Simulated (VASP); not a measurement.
A run of VASP 6.6.1 is set up as follows.

File INCAR:

```
SYSTEM = LiSi54
PREC = Accurate ; ENCUT = 520
EDIFF = 1E-6 ; ISMEAR = 0
SIGMA = 0.02 ; LREAL = Auto
LASPH = .TRUE. ; NELM = 60
ALGO = Normal ; ISIF = 2
LWAVE = .FALSE. ; LCHARG = .FALSE.
GGA = PE ; NELECT = 218.0
NBANDS = 142 ; LUSENCCL = .FALSE.
```

File KPOINTS:

```
Automatic mesh
0
G
  2 2 2
  0 0 0
```

Contents of POSCAR:

```
LiSi54
1.0
   -8.2051406323      0.0000000000      8.2051406323
   -8.2051406323     -8.2051406323      0.0000000000
    0.0000000000     -8.2051406323      8.2051406323
Si Li
54 1
Direct
    0.2518324295      0.9186289227      0.2518575357
    0.2511171462      0.5821775292      0.2511761336
    0.2518309061      0.2443193956      0.2518552810
    0.2518106139      0.9186083259      0.5776072236
    0.2505446393      0.5827930579      0.5833417384
    0.2505372659      0.2499753011      0.5833291243
    0.2511370728      0.9178336286      0.9154842478
    0.2511395103      0.5822042807      0.9154919259
    0.2505740111      0.2500393463      0.9160169626
    0.5775573159      0.9186174056      0.2518419967
    0.5832856760      0.5827876955      0.2505997267
    0.5832734275      0.2499810292      0.2505927189
    0.5832608744      0.9172407686      0.5833220556
    0.5832715994      0.5828172501      0.5833332681
    0.5832868338      0.2500191760      0.5833333899
    0.5833358884      0.9172792201      0.9160302470
    0.5837433159      0.5832045073      0.9165082400
    0.5833336946      0.2500225276      0.9160350001
    0.9154333041      0.9178332630      0.2511955727
    0.9154399463      0.5821944698      0.2511996555
    0.9159906377      0.2500283776      0.2506203235
    0.9160101376      0.9172706889      0.5833793977
    0.9164572354      0.5831961589      0.5838104080
    0.9160156830      0.2500065010      0.5833776305
    0.9154872947      0.9178292411      0.9155270259
    0.9164890447      0.5832179745      0.9165326759
    0.9164848401      0.2504343426      0.9165276181
    0.1655008806      0.1678052896      0.1655281805
    0.1692821686      0.8360001745      0.1693368904
    0.1692919186      0.4920158204      0.1693467623
    0.1655352493      0.1677601959      0.5010290724
    0.1655281196      0.8323092566      0.5010366896
    0.1659234206      0.4998353086      0.5010673411
    0.1659387159      0.1677118726      0.8331673772
    0.1693189748      0.8360262557      0.8252946907
    0.1659401784      0.4998476789      0.8331693272
    0.5010039053      0.1677754912      0.1655529821
    0.5010105474      0.8323015176      0.1655465836
    0.5010077443      0.4998400617      0.1659727799
    0.5000935613      0.1667909255      0.5001530362
    0.5009614319      0.8323401519      0.5009998225
    0.5000995332      0.4996164214      0.5001587644
    0.5001215316      0.1668199927      0.8329105869
    0.5010118271      0.8326587936      0.8331627459
    0.5010119490      0.4998304945      0.8331632334
    0.8331173476      0.1677154679      0.1659837486
    0.8252470376      0.8360239400      0.1693704060
    0.8331190538      0.4998470086      0.1659860642
    0.8328699417      0.1668139598      0.5001742425
    0.8331084507      0.8326541014      0.5010746536
    0.8331082070      0.4998255586      0.5010758723
    0.8331289866      0.1677000507      0.8331772490
    0.8331313022      0.8326596467      0.8331789553
    0.8333116160      0.4999935021      0.8333793784
    0.0832411692     -0.2499565324      0.0832844348
```

Potentials or basis: VASP PAW PBE potentials, release 64 (Si, Li_sv).

Launch:

```sh
$ cat potpaw_PBE.64/Si/POTCAR potpaw_PBE.64/Li_sv/POTCAR > POTCAR
$ mpirun -np 1 vasp_std > vasp.out
```

(1) Predict the largest force.

## Answers

(1) 0.007 eV/Å.

Caveat: the cell carries a net charge on a neutralising background, which shifts energy and pressure.

Timing: the PBE single point behind this (55 atoms in its input) took 3.5 min of wall time on one NVIDIA H100 GPU, with one MPI rank of AMD EPYC 7R13 (Zen 3). The host and GPU were shared with other jobs, which can slow a run.
